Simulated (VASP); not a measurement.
# Ga3SiCN3 (an interface model) in VASP: single point with PBEsol

Aim: the single point of Ga3SiCN3 (an interface model) with PBEsol.

All numbers are computed with VASP 6.6.1; they aren't measurements. Logs are shortened: lines on timing, memory, paths and dates and some standing lists are left out, and cuts for length are marked.

## (1) The cell of the first run

The cell holds layers of an interface, 32 atoms: a = 5.223 Å, b = 3.183 Å, c = 21.741 Å, α = 90.00°, β = 90.00°, γ = 90.00°.

## (2) Single point, PBEsol

The input, INCAR:

```
SYSTEM = Ga3SiCN3
PREC = Accurate ; ENCUT = 520
EDIFF = 1E-6 ; ISMEAR = -1
SIGMA = 0.05 ; LREAL = Auto
LASPH = .TRUE. ; NELM = 120
ALGO = Normal ; ISIF = 2
LWAVE = .FALSE. ; LCHARG = .FALSE.
GGA = PS ; NBANDS = 146
GGA_COMPAT = .FALSE.
```

The input, KPOINTS:

```
regular mesh
0
G
  4 6 1
  0 0 0
```

The input, POSCAR:

```
Ga3SiCN3
1.0
    0.0000000000      0.0000000000      5.2227060000
    3.1827460000      0.0000000000      0.0000000000
    0.0000000000     21.7407424194      0.0000000000
Si Ga C N
4 12 4 12
Direct
    0.9779180000      0.0000000000      0.0784200000
    0.9850970000      0.5000000000      0.1984560000
    0.4850980000      0.5000000000      0.0366530000
    0.4779170000      0.0000000000      0.1566900000
    0.0087430000      0.0000000000      0.3215480000
    0.0091050000      0.5000000000      0.4483320000
    0.0087890000      0.0000000000      0.5750300000
    0.0086060000      0.5000000000      0.7015590000
    0.0080140000      0.0000000000      0.8280210000
    0.9967880000      0.5000000000      0.9562810000
    0.4967850000      0.5000000000      0.2788280000
    0.5080080000      0.0000000000      0.4070900000
    0.5086010000      0.5000000000      0.5335530000
    0.5087900000      0.0000000000      0.6600810000
    0.5091100000      0.5000000000      0.7867790000
    0.5087500000      0.0000000000      0.9135620000
    0.3523880000      0.0000000000      0.0738700000
    0.3503500000      0.5000000000      0.1940140000
    0.8503520000      0.5000000000      0.0410960000
    0.8523860000      0.0000000000      0.1612400000
    0.3834490000      0.0000000000      0.3235670000
    0.3840720000      0.5000000000      0.4493640000
    0.3840820000      0.0000000000      0.5757150000
    0.3840770000      0.5000000000      0.7023620000
    0.3837830000      0.0000000000      0.8293880000
    0.3827390000      0.5000000000      0.9574140000
    0.8827380000      0.5000000000      0.2776950000
    0.8837780000      0.0000000000      0.4057230000
    0.8840720000      0.5000000000      0.5327500000
    0.8840830000      0.0000000000      0.6593970000
    0.8840770000      0.5000000000      0.7857480000
    0.8834530000      0.0000000000      0.9115440000
```

Potentials or basis: VASP PAW PBE potentials, release 64 (Si, Ga_d, C, N).

Launch:

```console
$ cat potpaw_PBE.64/Si/POTCAR potpaw_PBE.64/Ga_d/POTCAR potpaw_PBE.64/C/POTCAR potpaw_PBE.64/N/POTCAR > POTCAR
$ mpirun -np 1 vasp_std > vasp.out
```

OUTCAR:

```text
SYSTEM = Ga3SiCN3
   PREC = Accurate
   ENCUT = 520
   EDIFF = 1E-6
   ISMEAR = -1
   LREAL = Auto
   LASPH = .TRUE.
   NELM = 120
   ISIF = 2
   GGA = PS

 ion  position               nearest neighbor table
   1  0.978  0.000  0.078-  19 1.91  19 1.91  20 1.92  17 1.96   2 3.06   2 3.06   4 3.12   4 3.12

   2  0.985  0.500  0.198-  27 1.80  18 1.91  20 1.92  20 1.92   1 3.06   1 3.06
   3  0.485  0.500  0.037-  26 1.80  19 1.91  17 1.92  17 1.92   4 3.06   4 3.06
   4  0.478  0.000  0.157-  18 1.91  18 1.91  17 1.92  20 1.96   3 3.06   3 3.06   1 3.12   1 3.12

   5  0.009  0.000  0.322-  28 1.94  21 1.96  27 1.97  27 1.97
   6  0.009  0.500  0.448-  29 1.95  28 1.95  28 1.95  22 1.96
   7  0.009  0.000  0.575-  30 1.95  29 1.95  29 1.95  23 1.96
   8  0.009  0.500  0.702-  31 1.94  30 1.95  30 1.95  24 1.96
   9  0.008  0.000  0.828-  32 1.93  31 1.95  31 1.95  25 1.96
  10  0.997  0.500  0.956-  32 1.96  32 1.96  19 2.00  26 2.02
[... 20 lines left out ...]
  31  0.884  0.500  0.786-   8 1.94   9 1.95   9 1.95  15 1.96
  32  0.883  0.000  0.912-   9 1.93  10 1.96  10 1.96  16 1.96

  LATTYP: Found a simple orthorhombic cell.
 ALAT       =     3.1827460000
 B/A-ratio  =     1.6409433866
 C/A-ratio  =     6.8308128953

  Lattice vectors:

 A1 = (  -3.1827460000,   0.0000000000,   0.0000000000)
 A2 = (   0.0000000000,   0.0000000000,   5.2227060000)
 A3 = (   0.0000000000,  21.7407424194,   0.0000000000)

Analysis of symmetry for initial positions (statically):
=====================================================================
 Subroutine PRICEL returns:
 Original cell was already a primitive cell.

 Routine SETGRP: Setting up the symmetry group for a
 simple orthorhombic supercell.

 Subroutine GETGRP returns: Found  4 space group operations
 (whereof  2 operations were pure point group operations)
 out of a pool of  8 trial point group operations.

The static configuration has the point symmetry C_1h.
 The point group associated with its full space group is C_2v.

Analysis of symmetry for dynamics (positions and initial velocities):
=====================================================================
 Subroutine PRICEL returns:
 Original cell was already a primitive cell.

 Routine SETGRP: Setting up the symmetry group for a
 simple orthorhombic supercell.

 Subroutine GETGRP returns: Found  4 space group operations
 (whereof  2 operations were pure point group operations)
[... 153 lines left out ...]
   NSW    =      0    number of steps for IOM
   IBRION =     -1    ionic relax: 0-MD 1-quasi-New 2-CG
   NFREE  =      0    steps in history (QN), initial steepest desc. (CG)
   ISIF   =      2    stress and relaxation
   ISYM   =      2    0-nonsym 1-usesym 2-fastsym
   POTIM  = 0.5000    time-step for ionic-motion
   TEBEG  =    0.0;   TEEND  =   0.0 temperature during run
   PSTRESS=    0.0 pullay stress
   NELECT =     248.0000    total number of electrons
   NUPDOWN=      -1.0000    fix difference up-down
   EMIN   =  10.00;   EMAX   =-10.00  energy-range for DOS
   EFERMI =   0.00;   METHOD = LEGACY
   ISMEAR =    -1;   SIGMA  =   0.05  broadening in eV -4-tet -1-fermi 0-gaus
   EFERMI_NEDOS =   21; number of points for ismear=-14 and -15
   IALGO  =     38    algorithm
   IMIX   =      4    mixing-type and parameters
     AMIX     =   0.40;   BMIX     =  1.00
     AMIX_MAG =   1.60;   BMIX_MAG =  1.00
  volume/ion in A,a.u.               =      11.29        76.21
  Fermi-wavevector in a.u.,A,eV,Ry     =   1.444003  2.728770 28.370114  2.085145
  Thomas-Fermi vector in A             =   2.562347
   LORBIT       =      0    0 simple, 1 ext, 2 COOP (PROOUT), +10 PAW based schemes
   GGA     = PS    functional components
   LHFCALC =     F    Hartree Fock is set to
   AEXX    =    0.0000 exact exchange contribution
   IVDW    =     0    specifies the selected vdW correction
   LEPSILON=     F    determine dielectric tensor
   LRPA    =     F    only Hartree local field effects (RPA)
 non-spin polarized calculation
  energy-cutoff  :      520.00
  volume of cell :      361.39
 maximum number of plane-waves:      9792
 NGX is ok and might be reduce to    40

 number of electron     247.9999994 magnetization

 Free energy of the ion-electron system (eV)
  ---------------------------------------------------
  ext. energy  EPLUGINS =         0.00000000
  ---------------------------------------------------
  free energy    TOTEN  =      -221.13755564 eV

  energy without entropy =     -221.13755563  energy(sigma->0) =     -221.13755563

 E-fermi :   6.9392     XC(G=0): -11.7540

 val. band max:        6.0599500649   @ k =   0.0000   0.0000   0.0000
 cond. band min:       7.8061973024   @ k =   0.0000   0.0000   0.0000
 fundamental gap:      1.7462472375
 Fermi energy:         6.9391882270

 k-point     1 :       0.0000    0.0000    0.0000
  band No.  band energies     occupation
      1     -10.3444      2.00000
      2     -10.2285      2.00000
      3     -10.0788      2.00000
      4      -9.8490      2.00000
      5      -9.6692      2.00000
      6      -9.5036      2.00000
[... 1657 lines left out ...]
    135      10.6111      0.00000
    136      10.6116      0.00000
 [bands above 136 left out]

------------------------ aborting loop because EDIFF is reached ----------------------------------------

  FORCE on cell =-STRESS in cart. coord.  units (eV):
  Direction    XX          YY          ZZ          XY          YZ          ZX
  --------------------------------------------------------------------------------------
  -------------------------------------------------------------------------------------
  Total      -10.1038535     -0.2160515    -14.4450390      0.0000000      0.0000000      0.0000000
  in kB      -44.7946029     -0.9578464    -64.0408917      0.0000000      0.0000000      0.0000000
  external PRESSURE =     -36.5977803 kB  Pullay stress =       0.0000000 kB

 VOLUME and BASIS-vectors are now :
 -----------------------------------------------------------------------------
  energy-cutoff  :      520.00
  volume of cell :      361.39
      direct lattice vectors                 reciprocal lattice vectors
     0.000000000  0.000000000  5.222706000     0.000000000  0.000000000  0.191471624
     3.182746000  0.000000000  0.000000000     0.314194095  0.000000000  0.000000000
     0.000000000 21.740742419  0.000000000     0.000000000  0.045996589  0.000000000

 POSITION                                       TOTAL-FORCE (eV/Angst)
 -----------------------------------------------------------------------------------
      0.00000      1.70491      5.10738         0.000000      0.006523      0.008431
      1.59137      4.31458      5.14487         0.000000     -0.008199     -0.003277
      1.59137      0.79686      2.53352         0.000000      0.008199     -0.003277
      0.00000      3.40656      2.49602         0.000000     -0.006523      0.008431
      0.00000      6.99069      0.04566         0.000000      0.000529     -0.000378
      1.59137      9.74707      0.04755         0.000000      0.002018      0.002411
[... 24 lines left out ...]
      1.59137     17.08274      4.61727         0.000000     -0.002350      0.001567
      0.00000     19.81764      4.61402         0.000000     -0.008349      0.004852
 -----------------------------------------------------------------------------------
    total drift:                               -0.000000     -0.128932     -0.034634

  FREE ENERGIE OF THE ION-ELECTRON SYSTEM (eV)
  ---------------------------------------------------
  free  energy   TOTEN  =      -221.1375556355 eV

  energy  without entropy=     -221.1375556309  energy(sigma->0) =     -221.13755563
```

OSZICAR:

```text
N       E                     dE             d eps       ncg     rms          rms(c)
DAV:   1     0.401454786446E+04    0.40145E+04   -0.95010E+04  3740   0.290E+03
DAV:   2     0.888430439361E+03   -0.31261E+04   -0.29573E+04  3504   0.883E+02
DAV:   3    -0.109997888406E+03   -0.99843E+03   -0.94420E+03  4394   0.304E+02
DAV:   4    -0.236824844265E+03   -0.12683E+03   -0.12430E+03  4072   0.113E+02
DAV:   5    -0.249503899796E+03   -0.12679E+02   -0.12617E+02  5872   0.364E+01    0.300E+01
DAV:   6    -0.220446715884E+03    0.29057E+02   -0.11018E+02  6168   0.600E+01    0.102E+01
DAV:   7    -0.221391478928E+03   -0.94476E+00   -0.19375E+01  4000   0.133E+01    0.739E+00
DAV:   8    -0.221215785699E+03    0.17569E+00   -0.31113E+00  4992   0.162E+01    0.242E+00
DAV:   9    -0.221122843826E+03    0.92942E-01   -0.72235E-01  5016   0.923E+00    0.593E-01
DAV:  10    -0.221133573851E+03   -0.10730E-01   -0.18091E-01  5408   0.285E+00    0.264E-01
DAV:  11    -0.221136643807E+03   -0.30700E-02   -0.36066E-02  4208   0.162E+00    0.125E-01
DAV:  12    -0.221137077917E+03   -0.43411E-03   -0.79888E-03  4128   0.128E+00    0.532E-02
DAV:  13    -0.221137445509E+03   -0.36759E-03   -0.38258E-03  5456   0.429E-01    0.493E-02
DAV:  14    -0.221137547917E+03   -0.10241E-03   -0.12082E-03  4224   0.220E-01    0.434E-02
DAV:  15    -0.221137549870E+03   -0.19532E-05   -0.17723E-04  5072   0.232E-01    0.234E-02
DAV:  16    -0.221137555606E+03   -0.57361E-05   -0.12325E-04  5320   0.531E-02    0.147E-02
DAV:  17    -0.221137555282E+03    0.32425E-06   -0.19090E-05  5240   0.664E-02    0.460E-03
DAV:  18    -0.221137555635E+03   -0.35370E-06   -0.88058E-06  4464   0.212E-02
   1 F= -.22113756E+03 E0= -.22113756E+03  d E =-.456530E-08
```

stdout:

```text
POSCAR found type information on POSCAR SiGaC N
 POSCAR found :  4 types and      32 ions
 scaLAPACK will be used
 -----------------------------------------------------------------------------
|                                                                             |
|                                                                             |
|     You enforced a specific xc type in the INCAR file but a different       |
|     I HOPE YOU KNOW WHAT YOU ARE DOING!                                     |
|                                                                             |
 -----------------------------------------------------------------------------

 LDA part: xc-table for (Slater+PW92), standard interpolation
 POSCAR, INCAR and KPOINTS ok, starting setup
 FFT: planning ... GRIDC
 FFT: planning ... GRID_SOFT
 FFT: planning ... GRID
 WAVECAR not read
 entering main loop
```

Run time: 27 min. Hardware: 1 thread of Intel Xeon 8259CL, shared host; peak memory 0.65 GiB.

What came out:

* Free energy: -221.1376 eV
* Pressure: -3.7 GPa
* Largest force: 0.028 eV/Å
* Band gap on the k mesh: 1.75 eV

Forces on the atoms (eV/Å):
```
Si   0.000  0.007  0.008
Si   0.000 -0.008 -0.003
Si   0.000  0.008 -0.003
Si   0.000 -0.007  0.008
Ga   0.000  0.001  0.000
Ga   0.000  0.002  0.002
Ga   0.000  0.000  0.000
Ga   0.000  0.004  0.000
Ga   0.000  0.004 -0.004
Ga   0.000  0.000 -0.003
Ga   0.000  0.000 -0.003
Ga   0.000 -0.004 -0.004
Ga   0.000 -0.004  0.000
Ga   0.000  0.000  0.000
Ga   0.000 -0.002  0.002
Ga   0.000 -0.001  0.000
C    0.000  0.001 -0.014
C    0.000  0.026  0.010
C    0.000 -0.026  0.010
C    0.000 -0.001 -0.014
N    0.000  0.008  0.005
N    0.000  0.002  0.002
N    0.000  0.000  0.001
N    0.000  0.000  0.000
N    0.000  0.000 -0.002
N    0.000 -0.027 -0.002
N    0.000  0.027 -0.002
N    0.000  0.000 -0.002
N    0.000  0.000  0.000
N    0.000  0.000  0.001
N    0.000 -0.002  0.002
N    0.000 -0.008  0.005
```

Stress tensor (GPa, compression positive):
```
-4.48  0.00  0.00
 0.00 -0.10  0.00
 0.00  0.00 -6.40
```

Caveat: the PAW data sets were made with another functional, which shifts forces and pressure a little.
